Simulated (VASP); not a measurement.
# Nb4Ga (Pm-3m) in VASP: single point with PBE

Aim: the single point of Nb4Ga with PBE.

Everything below comes from runs of VASP 6.6.1. Logs are shortened: lines on timing, memory, paths and dates and some standing lists are left out, and cuts for length are marked.

### Step 1. The cell of the first run

Symmetry: Pm-3m, No. 221, cubic system. The conventional cell has a = 4.726 Å, b = 4.726 Å, c = 4.726 Å, α = 90.00°, β = 90.00°, γ = 90.00°. Nb (site symmetry 4/mmm) has 2 Ga at 2.36 Å within 3.1 Å. Within 4.4 Å of Nb (site symmetry m-3m) lie 12 Nb at 3.34 Å and 8 Ga at 4.09 Å. Within 3.1 Å of Ga (site symmetry m-3m) lie 6 Nb at 2.36 Å.

The cell was generated, and may not be a known phase.

### Step 2. Single point, PBE

INCAR reads:

```
PREC = Accurate
ENCUT = 500
EDIFF = 1E-6
ISMEAR = 0
SIGMA = 0.1
LREAL = F
LASPH = T
NELM = 120
ALGO = Normal
ISIF = 2
LWAVE = F
LCHARG = F
GGA = PE
NBANDS = 40
GGA_COMPAT = F
```

KPOINTS reads:

```
regular mesh
0
Gamma
  4 4 4
```

POSCAR reads:

```
Nb4Ga
1.0
    4.7256862260      0.0000000000      0.0000000000
    0.0000000000      4.7256862260      0.0000000000
    0.0000000000      0.0000000000      4.7256862260
Nb Ga
4 1
Direct
    0.5000000000      0.0000000000      0.0000000000
    0.0000000000      0.5000000000      0.0000000000
    0.0000000000      0.0000000000      0.5000000000
    0.5000000000      0.5000000000      0.5000000000
    0.0000000000      0.0000000000      0.0000000000
```

Potentials or basis: VASP PAW PBE potentials, release 64 (Nb_sv, Ga_d).

Started as:

```bash
cat potpaw_PBE.64/Nb_sv/POTCAR potpaw_PBE.64/Ga_d/POTCAR > POTCAR
mpirun -np 1 vasp_std > vasp.out
```

OUTCAR:

```text
PREC = Accurate
   ENCUT = 500
   EDIFF = 1E-6
   ISMEAR = 0
   LREAL = F
   LASPH = T
   NELM = 120
   ISIF = 2
   GGA = PE

 ion  position               nearest neighbor table
   1  0.500  0.000  0.000-   5 2.36   5 2.36
   2  0.000  0.500  0.000-   5 2.36   5 2.36
   3  0.000  0.000  0.500-   5 2.36   5 2.36
   4  0.500  0.500  0.500-
   5  0.000  0.000  0.000-   1 2.36   2 2.36   3 2.36   3 2.36   2 2.36   1 2.36

  LATTYP: Found a simple cubic cell.
 ALAT       =     4.7256862260

  Lattice vectors:

 A1 = (   4.7256862260,   0.0000000000,   0.0000000000)
 A2 = (   0.0000000000,   4.7256862260,   0.0000000000)
 A3 = (   0.0000000000,   0.0000000000,   4.7256862260)

Analysis of symmetry for initial positions (statically):
=====================================================================
 Subroutine PRICEL returns:
 Original cell was already a primitive cell.

 Routine SETGRP: Setting up the symmetry group for a
 simple cubic supercell.

 Subroutine GETGRP returns: Found 48 space group operations
 (whereof 48 operations were pure point group operations)
 out of a pool of 48 trial point group operations.

The static configuration has the point symmetry O_h .

Analysis of symmetry for dynamics (positions and initial velocities):
=====================================================================
 Subroutine PRICEL returns:
 Original cell was already a primitive cell.

 Routine SETGRP: Setting up the symmetry group for a
 simple cubic supercell.

 Subroutine GETGRP returns: Found 48 space group operations
 (whereof 48 operations were pure point group operations)
 out of a pool of 48 trial point group operations.

The dynamic configuration has the point symmetry O_h .

 Subroutine INISYM returns: Found 48 space group operations
 (whereof 48 operations are pure point group operations),
 and found     1 'primitive' translations

----------------------------------------------------------------------------------------

                                     Primitive cell

  volume of cell :     105.5345

  direct lattice vectors                    reciprocal lattice vectors
     4.725686226  0.000000000  0.000000000     0.211609479  0.000000000  0.000000000
     0.000000000  4.725686226  0.000000000     0.000000000  0.211609479  0.000000000
     0.000000000  0.000000000  4.725686226     0.000000000  0.000000000  0.211609479

  length of vectors
     4.725686226  4.725686226  4.725686226     0.211609479  0.211609479  0.211609479

  position of ions in fractional coordinates (direct lattice)
     0.500000000  0.000000000  0.000000000
     0.000000000  0.500000000  0.000000000
     0.000000000  0.000000000  0.500000000
     0.500000000  0.500000000  0.500000000
     0.000000000  0.000000000  0.000000000

  ion indices of the primitive-cell ions
   primitive index   ion index
                 1           1
                 2           2
                 3           3
                 4           4
                 5           5

----------------------------------------------------------------------------------------

 KPOINTS: regular mesh

Automatic generation of k-mesh.
 Grid dimensions read from file:
 generate k-points for:    4    4    4

 Generating k-lattice:

  Cartesian coordinates                     Fractional coordinates (reciprocal lattice)
     0.052902370  0.000000000  0.000000000     0.250000000  0.000000000  0.000000000
     0.000000000  0.052902370  0.000000000     0.000000000  0.250000000  0.000000000
     0.000000000  0.000000000  0.052902370     0.000000000  0.000000000  0.250000000

  Length of vectors
     0.052902370  0.052902370  0.052902370

  Shift w.r.t. Gamma in fractional coordinates (k-lattice)
     0.000000000  0.000000000  0.000000000

 Subroutine IBZKPT returns following result:
 ===========================================

 Found     10 irreducible k-points:

 Following reciprocal coordinates:
            Coordinates               Weight
  0.000000  0.000000  0.000000      1.000000
  0.250000  0.000000  0.000000      6.000000
  0.500000  0.000000  0.000000      3.000000
  0.250000  0.250000  0.000000     12.000000
  0.500000  0.250000  0.000000     12.000000
  0.500000  0.500000  0.000000      3.000000
  0.250000  0.250000  0.250000      8.000000
  0.500000  0.250000  0.250000     12.000000
  0.500000  0.500000  0.250000      6.000000
  0.500000  0.500000  0.500000      1.000000
   k-points           NKPTS =     10   k-points in BZ     NKDIM =     10   number of bands    NBANDS=     40
   number of dos      NEDOS =    301   number of ions     NIONS =      5
   total plane-waves  NPLWV =  46656
   dimension x,y,z NGX =    36 NGY =   36 NGZ =   36
   dimension x,y,z NGXF=    72 NGYF=   72 NGZF=   72
   ions per type =               4   1
   NGX,Y,Z   is equivalent  to a cutoff of  12.66, 12.66, 12.66 a.u.
   NGXF,Y,Z  is equivalent  to a cutoff of  25.33, 25.33, 25.33 a.u.
 SYSTEM =  unknown system
   PREC   = accura    normal or accurate (medium, high low for compatibility)
   ISTART =      0    job   : 0-new  1-cont  2-samecut
   ICHARG =      2    charge: 1-file 2-atom 10-const
   ISPIN  =      1    spin polarized calculation?
   LNONCOLLINEAR =      F non collinear calculations
   LSORBIT =      F    spin-orbit coupling
   LASPH  =      T    aspherical Exc in radial PAW
   ENCUT  =  500.0 eV  36.75 Ry    6.06 a.u.   8.62  8.62  8.62*2*pi/ulx,y,z
   NELM   =    120;   NELMIN=  2; NELMDL= -5     # of ELM steps
   EDIFF  = 0.1E-05   stopping-criterion for ELM
   LREAL  =      F    real-space projection
   EDIFFG = 0.1E-04   stopping-criterion for IOM
   NSW    =      0    number of steps for IOM
   IBRION =     -1    ionic relax: 0-MD 1-quasi-New 2-CG
   NFREE  =      0    steps in history (QN), initial steepest desc. (CG)
   ISIF   =      2    stress and relaxation
   ISYM   =      2    0-nonsym 1-usesym 2-fastsym
   POTIM  = 0.5000    time-step for ionic-motion
   TEBEG  =    0.0;   TEEND  =   0.0 temperature during run
   PSTRESS=    0.0 pullay stress
   NELECT =      65.0000    total number of electrons
   NUPDOWN=      -1.0000    fix difference up-down
   EMIN   =  10.00;   EMAX   =-10.00  energy-range for DOS
   EFERMI =   0.00;   METHOD = LEGACY
   ISMEAR =     0;   SIGMA  =   0.10  broadening in eV -4-tet -1-fermi 0-gaus
   EFERMI_NEDOS =   21; number of points for ismear=-14 and -15
   IALGO  =     38    algorithm
   IMIX   =      4    mixing-type and parameters
     AMIX     =   0.40;   BMIX     =  1.00
     AMIX_MAG =   1.60;   BMIX_MAG =  1.00
  volume/ion in A,a.u.               =      21.11       142.44
  Fermi-wavevector in a.u.,A,eV,Ry     =   1.392882  2.632166 26.396948  1.940121
  Thomas-Fermi vector in A             =   2.516582
   LORBIT       =      0    0 simple, 1 ext, 2 COOP (PROOUT), +10 PAW based schemes
   GGA     = PE    functional components
   LHFCALC =     F    Hartree Fock is set to
   AEXX    =    0.0000 exact exchange contribution
   IVDW    =     0    specifies the selected vdW correction
   LEPSILON=     F    determine dielectric tensor
   LRPA    =     F    only Hartree local field effects (RPA)
 non-spin polarized calculation
 Gauss-broadening in eV      SIGMA  =   0.10
  energy-cutoff  :      500.00
  volume of cell :      105.53
 maximum number of plane-waves:      2721
 NGX is ok and might be reduce to    36

 number of electron      65.0000003 magnetization

 Free energy of the ion-electron system (eV)
  ---------------------------------------------------
  ext. energy  EPLUGINS =         0.00000000
  ---------------------------------------------------
  free energy    TOTEN  =       -38.16647481 eV

  energy without entropy =      -38.13865718  energy(sigma->0) =      -38.15256600

 E-fermi :   8.1013     XC(G=0): -11.3889

 val. band max:        8.0865788356   @ k =   0.5000   0.2500   0.2500
 cond. band min:       8.1286233890   @ k =   0.5000   0.5000   0.2500
 fundamental gap:      0.0420445534
 Fermi energy:         8.1013329049

 k-point     1 :       0.0000    0.0000    0.0000
  band No.  band energies     occupation
      1     -47.1854      2.00000
      2     -46.8557      2.00000
      3     -46.8076      2.00000
      4     -46.8076      2.00000
      5     -23.2025      2.00000
      6     -23.2025      2.00000
[... 32 lines left out ...]
     39      11.3523      0.00000
     40      11.4585      0.00000

 k-point     2 :       0.2500    0.0000    0.0000
  band No.  band energies     occupation
      1     -47.1847      2.00000
      2     -46.8500      2.00000
      3     -46.8138      2.00000
      4     -46.8076      2.00000
      5     -23.1810      2.00000
      6     -23.1810      2.00000
[... 32 lines left out ...]
     39      10.5035      0.00000
     40      10.5130      0.00000

 k-point     3 :       0.5000    0.0000    0.0000
  band No.  band energies     occupation
      1     -47.1840      2.00000
      2     -46.8410      2.00000
      3     -46.8233      2.00000
      4     -46.8075      2.00000
      5     -23.1546      2.00000
      6     -23.1546      2.00000
[... 32 lines left out ...]
     39       9.5688      0.00000
     40      10.1552      0.00000

 k-point     4 :       0.2500    0.2500    0.0000
  band No.  band energies     occupation
      1     -47.1842      2.00000
      2     -46.8448      2.00000
      3     -46.8157      2.00000
      4     -46.8111      2.00000
      5     -23.1782      2.00000
      6     -23.1634      2.00000
[... 32 lines left out ...]
     39      10.2609      0.00000
     40      10.4157      0.00000

 k-point     5 :       0.5000    0.2500    0.0000
  band No.  band energies     occupation
      1     -47.1837      2.00000
      2     -46.8360      2.00000
      3     -46.8236      2.00000
      4     -46.8123      2.00000
      5     -23.1618      2.00000
      6     -23.1537      2.00000
[... 32 lines left out ...]
     39       9.5894      0.00000
     40      10.4895      0.00000

 k-point     6 :       0.5000    0.5000    0.0000
  band No.  band energies     occupation
      1     -47.1834      2.00000
      2     -46.8242      2.00000
      3     -46.8238      2.00000
      4     -46.8238      2.00000
      5     -23.1678      2.00000
      6     -23.1678      2.00000
[... 32 lines left out ...]
     39       9.6910      0.00000
     40       9.6956      0.00000

 k-point     7 :       0.2500    0.2500    0.2500
  band No.  band energies     occupation
      1     -47.1839      2.00000
      2     -46.8403      2.00000
      3     -46.8157      2.00000
      4     -46.8157      2.00000
      5     -23.1822      2.00000
      6     -23.1822      2.00000
[... 32 lines left out ...]
     39       9.8758      0.00000
     40      10.6651      0.00000

 k-point     8 :       0.5000    0.2500    0.2500
  band No.  band energies     occupation
      1     -47.1835      2.00000
      2     -46.8324      2.00000
      3     -46.8237      2.00000
      4     -46.8156      2.00000
      5     -23.1863      2.00000
      6     -23.1833      2.00000
[... 32 lines left out ...]
     39      10.1860      0.00000
     40      10.5654      0.00000

 k-point     9 :       0.5000    0.5000    0.2500
  band No.  band energies     occupation
      1     -47.1834      2.00000
      2     -46.8240      2.00000
      3     -46.8238      2.00000
      4     -46.8238      2.00000
      5     -23.2235      2.00000
      6     -23.1937      2.00000
[... 32 lines left out ...]
     39      10.2751      0.00000
     40      10.5971      0.00000

 k-point    10 :       0.5000    0.5000    0.5000
  band No.  band energies     occupation
      1     -47.1833      2.00000
      2     -46.8237      2.00000
      3     -46.8237      2.00000
      4     -46.8237      2.00000
      5     -23.2787      2.00000
      6     -23.2172      2.00000
[... 32 lines left out ...]
     39      10.7036      0.00000
     40      10.9629      0.00000

------------------------ aborting loop because EDIFF is reached ----------------------------------------

  FORCE on cell =-STRESS in cart. coord.  units (eV):
  Direction    XX          YY          ZZ          XY          YZ          ZX
  --------------------------------------------------------------------------------------
  -------------------------------------------------------------------------------------
  Total       -0.0139529     -0.0139529     -0.0139529      0.0000000      0.0000000     -0.0000000
  in kB       -0.2118260     -0.2118260     -0.2118260      0.0000000      0.0000000     -0.0000000
  external PRESSURE =      -0.2118260 kB  Pullay stress =       0.0000000 kB

 VOLUME and BASIS-vectors are now :
 -----------------------------------------------------------------------------
  energy-cutoff  :      500.00
  volume of cell :      105.53
      direct lattice vectors                 reciprocal lattice vectors
     4.725686226  0.000000000  0.000000000     0.211609479  0.000000000  0.000000000
     0.000000000  4.725686226  0.000000000     0.000000000  0.211609479  0.000000000
     0.000000000  0.000000000  4.725686226     0.000000000  0.000000000  0.211609479

 POSITION                                       TOTAL-FORCE (eV/Angst)
 -----------------------------------------------------------------------------------
      2.36284      0.00000      0.00000         0.000000      0.000000      0.000000
      0.00000      2.36284      0.00000         0.000000      0.000000      0.000000
      0.00000      0.00000      2.36284         0.000000      0.000000      0.000000
      2.36284      2.36284      2.36284         0.000000      0.000000      0.000000
      0.00000      0.00000      0.00000         0.000000      0.000000      0.000000
 -----------------------------------------------------------------------------------
    total drift:                                0.000000      0.000000     -0.000000

  FREE ENERGIE OF THE ION-ELECTRON SYSTEM (eV)
  ---------------------------------------------------
  free  energy   TOTEN  =       -38.1664748141 eV

  energy  without entropy=      -38.1386571845  energy(sigma->0) =      -38.15256600
```

Run time: 61 s. Hardware: 1 thread of Intel Xeon (Emerald Rapids), shared host; peak memory 0.21 GiB.

What came out:

| Quantity | Value |
| --- | --- |
| Free energy | -38.1665 eV |
| Pressure | 0.0 GPa |
| Band gap on the k mesh | zero (an odd number of electrons rules out a gap without spin polarisation) |

The gap in the log of VASP goes by the Fermi energy; the results here count the filled bands.